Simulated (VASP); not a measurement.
# BeTe4 (R3) in VASP: single point with PBE

Aim: the single point of BeTe4 with PBE.

Everything below comes from runs of VASP 6.6.1. Logs are shortened: lines on timing, memory, paths and dates and some standing lists are left out, and cuts for length are marked.

**1. The cell of the first run**

Symmetry: R3, No. 146, trigonal system. The conventional cell has a = 6.980 Å, b = 6.980 Å, c = 14.134 Å, α = 90.00°, β = 90.00°, γ = 120.00°. Be (site symmetry 3) has 3 Te at 2.34 Å within 3.1 Å. Within 3.1 Å of Te (site symmetry 1) lie 1 Be at 2.34 Å and 1 Te at 2.81 Å. Te (site symmetry 3) has 3 Te at 2.81 Å and 1 Be at 3.81 Å within 3.9 Å.

The cell was generated, and may not be a known phase.

**2. Single point, PBE**

Contents of INCAR:

```
PREC = Accurate
ENCUT = 600
EDIFF = 1E-6
ISMEAR = 0
SIGMA = 0.2
LREAL = F
LASPH = T
NELM = 120
ALGO = Normal
ISIF = 2
LWAVE = F
LCHARG = F
GGA = PE
NBANDS = 21
GGA_COMPAT = F
```

Contents of KPOINTS:

```
Automatic mesh
0
Gamma
  3 3 3
```

Contents of POSCAR:

```
BeTe4
1.0
    3.4902452969      2.0150940617      4.7114215478
   -3.4902452969      2.0150940617      4.7114215478
    0.0000000000     -4.0301881235      4.7114215478
Be Te
1 4
Direct
    0.1057700527      0.1057700527      0.1057700527
    0.7348155737      0.3955825914      0.1188075115
    0.1188075115      0.7348155737      0.3955825914
    0.3955825914      0.1188075115      0.7348155737
    0.8365481808      0.8365481808      0.8365481808
```

Potentials or basis: VASP PAW PBE potentials, release 64 (Be, Te).

On the command line:

```bash
$ cat potpaw_PBE.64/Be/POTCAR potpaw_PBE.64/Te/POTCAR > POTCAR
$ mpirun -np 1 vasp_std > vasp.out
```

OUTCAR:

```text
PREC = Accurate
   ENCUT = 600
   EDIFF = 1E-6
   ISMEAR = 0
   LREAL = F
   LASPH = T
   NELM = 120
   ISIF = 2
   GGA = PE

 ion  position               nearest neighbor table
   1  0.106  0.106  0.106-   2 2.34   3 2.34   4 2.34
   2  0.735  0.396  0.119-   1 2.34   5 2.81
   3  0.119  0.735  0.396-   1 2.34   5 2.81
   4  0.396  0.119  0.735-   1 2.34   5 2.81
   5  0.837  0.837  0.837-   4 2.81   2 2.81   3 2.81

  LATTYP: Found a trigonal (rhomboedric) cell.
 ALAT       =     6.1999926864
 COS(alpha) =     0.3661893355

  Lattice vectors:

 A1 = (   3.4902452969,   2.0150940617,   4.7114215478)
 A2 = (  -3.4902452969,   2.0150940617,   4.7114215478)
 A3 = (   0.0000000000,  -4.0301881235,   4.7114215478)

Analysis of symmetry for initial positions (statically):
=====================================================================
 Subroutine PRICEL returns:
 Original cell was already a primitive cell.

 Routine SETGRP: Setting up the symmetry group for a
 trigonal (rhombohedral) supercell.

 Subroutine GETGRP returns: Found  3 space group operations
 (whereof  3 operations were pure point group operations)
 out of a pool of 12 trial point group operations.

The static configuration has the point symmetry C_3 .

Analysis of symmetry for dynamics (positions and initial velocities):
=====================================================================
 Subroutine PRICEL returns:
 Original cell was already a primitive cell.

 Routine SETGRP: Setting up the symmetry group for a
 trigonal (rhombohedral) supercell.

 Subroutine GETGRP returns: Found  3 space group operations
 (whereof  3 operations were pure point group operations)
 out of a pool of 12 trial point group operations.

The dynamic configuration has the point symmetry C_3 .

 Subroutine INISYM returns: Found  3 space group operations
 (whereof  3 operations are pure point group operations),
 and found     1 'primitive' translations

----------------------------------------------------------------------------------------

                                     Primitive cell

  volume of cell :     198.8174

  direct lattice vectors                    reciprocal lattice vectors
     3.490245297  2.015094062  4.711421548     0.143256407  0.082709125  0.070750055
    -3.490245297  2.015094062  4.711421548    -0.143256407  0.082709125  0.070750055
     0.000000000 -4.030188124  4.711421548     0.000000000 -0.165418250  0.070750055

  length of vectors
     6.199992686  6.199992686  6.199992686     0.179913223  0.179913223  0.179913223

  position of ions in fractional coordinates (direct lattice)
     0.105770053  0.105770053  0.105770053
     0.734815574  0.395582591  0.118807512
     0.118807512  0.734815574  0.395582591
     0.395582591  0.118807512  0.734815574
     0.836548181  0.836548181  0.836548181

  ion indices of the primitive-cell ions
   primitive index   ion index
                 1           1
                 2           2
                 3           3
                 4           4
                 5           5

----------------------------------------------------------------------------------------

 KPOINTS: Automatic mesh

Automatic generation of k-mesh.
 Grid dimensions read from file:
 generate k-points for:    3    3    3

 Generating k-lattice:

  Cartesian coordinates                     Fractional coordinates (reciprocal lattice)
     0.047752136  0.027569708  0.023583352     0.333333333  0.000000000  0.000000000
    -0.047752136  0.027569708  0.023583352     0.000000000  0.333333333  0.000000000
     0.000000000 -0.055139417  0.023583352     0.000000000  0.000000000  0.333333333

  Length of vectors
     0.059971074  0.059971074  0.059971074

  Shift w.r.t. Gamma in fractional coordinates (k-lattice)
     0.000000000  0.000000000  0.000000000

 Subroutine IBZKPT returns following result:
 ===========================================

 Found      6 irreducible k-points:

 Following reciprocal coordinates:
            Coordinates               Weight
  0.000000  0.000000  0.000000      1.000000
  0.333333  0.000000  0.000000      6.000000
  0.333333  0.333333  0.000000      6.000000
 -0.333333  0.333333  0.000000      6.000000
  0.333333  0.333333  0.333333      2.000000
 -0.333333  0.333333  0.333333      6.000000
   k-points           NKPTS =      6   k-points in BZ     NKDIM =      6   number of bands    NBANDS=     21
   number of dos      NEDOS =    301   number of ions     NIONS =      5
   total plane-waves  NPLWV = 125000
   dimension x,y,z NGX =    50 NGY =   50 NGZ =   50
   dimension x,y,z NGXF=   100 NGYF=  100 NGZF=  100
   ions per type =               1   4
   NGX,Y,Z   is equivalent  to a cutoff of  13.41, 13.41, 13.41 a.u.
   NGXF,Y,Z  is equivalent  to a cutoff of  26.81, 26.81, 26.81 a.u.
 SYSTEM =  unknown system
   PREC   = accura    normal or accurate (medium, high low for compatibility)
   ISTART =      0    job   : 0-new  1-cont  2-samecut
   ICHARG =      2    charge: 1-file 2-atom 10-const
   ISPIN  =      1    spin polarized calculation?
   LNONCOLLINEAR =      F non collinear calculations
   LSORBIT =      F    spin-orbit coupling
   LASPH  =      T    aspherical Exc in radial PAW
   ENCUT  =  600.0 eV  44.10 Ry    6.64 a.u.  12.38 12.38 12.38*2*pi/ulx,y,z
   NELM   =    120;   NELMIN=  2; NELMDL= -5     # of ELM steps
   EDIFF  = 0.1E-05   stopping-criterion for ELM
   LREAL  =      F    real-space projection
   EDIFFG = 0.1E-04   stopping-criterion for IOM
   NSW    =      0    number of steps for IOM
   IBRION =     -1    ionic relax: 0-MD 1-quasi-New 2-CG
   NFREE  =      0    steps in history (QN), initial steepest desc. (CG)
   ISIF   =      2    stress and relaxation
   ISYM   =      2    0-nonsym 1-usesym 2-fastsym
   POTIM  = 0.5000    time-step for ionic-motion
   TEBEG  =    0.0;   TEEND  =   0.0 temperature during run
   PSTRESS=    0.0 pullay stress
   NELECT =      26.0000    total number of electrons
   NUPDOWN=      -1.0000    fix difference up-down
   EMIN   =  10.00;   EMAX   =-10.00  energy-range for DOS
   EFERMI =   0.00;   METHOD = LEGACY
   ISMEAR =     0;   SIGMA  =   0.20  broadening in eV -4-tet -1-fermi 0-gaus
   EFERMI_NEDOS =   21; number of points for ismear=-14 and -15
   IALGO  =     38    algorithm
   IMIX   =      4    mixing-type and parameters
     AMIX     =   0.40;   BMIX     =  1.00
     AMIX_MAG =   1.60;   BMIX_MAG =  1.00
  volume/ion in A,a.u.               =      39.76       268.34
  Fermi-wavevector in a.u.,A,eV,Ry     =   0.830962  1.570290  9.394792  0.690498
  Thomas-Fermi vector in A             =   1.943768
   LORBIT       =      0    0 simple, 1 ext, 2 COOP (PROOUT), +10 PAW based schemes
   GGA     = PE    functional components
   LHFCALC =     F    Hartree Fock is set to
   AEXX    =    0.0000 exact exchange contribution
   IVDW    =     0    specifies the selected vdW correction
   LEPSILON=     F    determine dielectric tensor
   LRPA    =     F    only Hartree local field effects (RPA)
 non-spin polarized calculation
 Gauss-broadening in eV      SIGMA  =   0.20
  energy-cutoff  :      600.00
  volume of cell :      198.82
 maximum number of plane-waves:      6703
 NGX is ok and might be reduce to    50

 number of electron      26.0000000 magnetization

 Free energy of the ion-electron system (eV)
  ---------------------------------------------------
  ext. energy  EPLUGINS =         0.00000000
  ---------------------------------------------------
  free energy    TOTEN  =       -15.69265863 eV

  energy without entropy =      -15.68391000  energy(sigma->0) =      -15.68828432

 E-fermi :   2.9841     XC(G=0):  -7.5498

 val. band max:        2.8006955417   @ k =   0.3333   0.3333   0.3333
 cond. band min:       3.2415100115   @ k =  -0.3333   0.3333   0.0000
 fundamental gap:      0.4408144698
 Fermi energy:         2.9840763848

 k-point     1 :       0.0000    0.0000    0.0000
  band No.  band energies     occupation
      1     -10.2911      2.00000
      2      -7.6647      2.00000
      3      -7.6647      2.00000
      4      -7.0901      2.00000
      5      -1.7598      2.00000
      6      -1.7598      2.00000
[... 13 lines left out ...]
     20       7.8076      0.00000
     21       8.8302      0.00000

 k-point     2 :       0.3333    0.0000    0.0000
  band No.  band energies     occupation
      1     -10.1490      2.00000
      2      -8.1663      2.00000
      3      -7.7977      2.00000
      4      -6.6826      2.00000
      5      -2.0313      2.00000
      6      -1.3268      2.00000
[... 13 lines left out ...]
     20       8.2016      0.00000
     21       8.4637      0.00000

 k-point     3 :       0.3333    0.3333    0.0000
  band No.  band energies     occupation
      1     -10.1123      2.00000
      2      -8.1289      2.00000
      3      -7.8673      2.00000
      4      -6.7625      2.00000
      5      -1.9161      2.00000
      6      -1.3739      2.00000
[... 13 lines left out ...]
     20       8.2362      0.00000
     21       8.4928      0.00000

 k-point     4 :      -0.3333    0.3333    0.0000
  band No.  band energies     occupation
      1     -10.0474      2.00000
      2      -8.1723      2.00000
      3      -8.1039      2.00000
      4      -6.5413      2.00000
      5      -1.9020      2.00000
      6      -1.3313      2.00000
[... 13 lines left out ...]
     20       7.9073      0.00000
     21       8.8657      0.00000

 k-point     5 :       0.3333    0.3333    0.3333
  band No.  band energies     occupation
      1     -10.1841      2.00000
      2      -7.7419      2.00000
      3      -7.6630      2.00000
      4      -7.2894      2.00000
      5      -1.8987      2.00000
      6      -1.6680      2.00000
[... 13 lines left out ...]
     20       8.5362      0.00000
     21       8.5898      0.00000

 k-point     6 :      -0.3333    0.3333    0.3333
  band No.  band energies     occupation
      1     -10.0679      2.00000
      2      -8.1892      2.00000
      3      -7.8554      2.00000
      4      -6.8144      2.00000
      5      -1.9778      2.00000
      6      -1.4396      2.00000
[... 13 lines left out ...]
     20       8.3437      0.00000
     21       8.7330      0.00000

------------------------ aborting loop because EDIFF is reached ----------------------------------------

  FORCE on cell =-STRESS in cart. coord.  units (eV):
  Direction    XX          YY          ZZ          XY          YZ          ZX
  --------------------------------------------------------------------------------------
  -------------------------------------------------------------------------------------
  Total        0.3423992      0.3423992      0.2574216      0.0000016     -0.0000000     -0.0000000
  in kB        2.7592361      2.7592361      2.0744408      0.0000127     -0.0000000     -0.0000000
  external PRESSURE =       2.5309710 kB  Pullay stress =       0.0000000 kB

 VOLUME and BASIS-vectors are now :
 -----------------------------------------------------------------------------
  energy-cutoff  :      600.00
  volume of cell :      198.82
      direct lattice vectors                 reciprocal lattice vectors
     3.490245297  2.015094062  4.711421548     0.143256407  0.082709125  0.070750055
    -3.490245297  2.015094062  4.711421548    -0.143256407  0.082709125  0.070750055
     0.000000000 -4.030188124  4.711421548     0.000000000 -0.165418250  0.070750055

 POSITION                                       TOTAL-FORCE (eV/Angst)
 -----------------------------------------------------------------------------------
      0.00000     -0.00000      1.49498         0.000000     -0.000000      0.030267
      1.18401      1.79904      5.88553        -0.018459      0.026619      0.008532
     -2.15002      0.12586      5.88553        -0.013824     -0.029296      0.008532
      0.96601     -1.92490      5.88553         0.032283      0.002676      0.008532
      0.00000     -0.00000     11.82399         0.000000      0.000000     -0.055862
 -----------------------------------------------------------------------------------
    total drift:                               -0.000000     -0.000000     -0.000065

  FREE ENERGIE OF THE ION-ELECTRON SYSTEM (eV)
  ---------------------------------------------------
  free  energy   TOTEN  =       -15.6926586330 eV

  energy  without entropy=      -15.6839100022  energy(sigma->0) =      -15.68828432
```

It took 44 s on 1 thread of Intel Xeon (Emerald Rapids), shared host; peak memory 0.34 GiB.

Results:

```yaml
Free_energy: -15.6927 eV
Pressure: 0.3 GPa
Largest_force: 0.056 eV/Å
Band_gap_on_the_k_mesh: 0.44 eV (least direct gap 1.02 eV)
```

Forces on the atoms (eV/Å):
```
Be   0.000  0.000  0.030
Te  -0.018  0.027  0.009
Te  -0.014 -0.029  0.009
Te   0.032  0.003  0.009
Te   0.000  0.000 -0.056
```

Caveat: spin-orbit coupling is left out, which moves the levels of the heavy elements. A k mesh can miss the band edges.
